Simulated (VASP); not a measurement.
Crystal: Ni.

```
Ni
1.0
     0.00000    1.77280    1.77280
     1.77280    0.00000    1.77280
     1.77280    1.77280    0.00000
Ni
1
Direct
  0.00000 0.00000 0.00000
```

Base run:

| Item | Value |
| --- | --- |
| Program | VASP 6.6.1 |
| Functional | PBE |
| Potentials or basis | VASP PAW PBE potentials, release 64 (Ni) |
| Cutoff | 600 eV |
| k mesh | 11 × 11 × 11 |
| Occupations | gaussian, width 0.1 eV |
| Spin | collinear spin, ferromagnetic start |
| Starting moments | [0.46] μB |
| Fixed moment | 0.46 μB |

Its results: pressure -5.0 GPa; site moments Ni +0.47 μB.

Q: The run is repeated on the same cell with these changes: fixed moment from 0.46 μB to 1.15 μB; moments at the start from [0.46] to [1.15]. What comes out?

A: Pressure 0.6 GPa; site moments Ni +1.13 μB.

Caveats: the total moment is fixed, so each spin has its own Fermi level and the state may be an excited one; the cell stands under tension (at least some runs).

Run times: of two timed runs behind this (PBE single point), the shorter needed 20 s of wall time and the longer 22 s, on one MPI rank of Intel Xeon (Emerald Rapids). Launch command: `mpirun -np 1 vasp_std > vasp.out`. The hosts were shared with other jobs, which can slow a run.
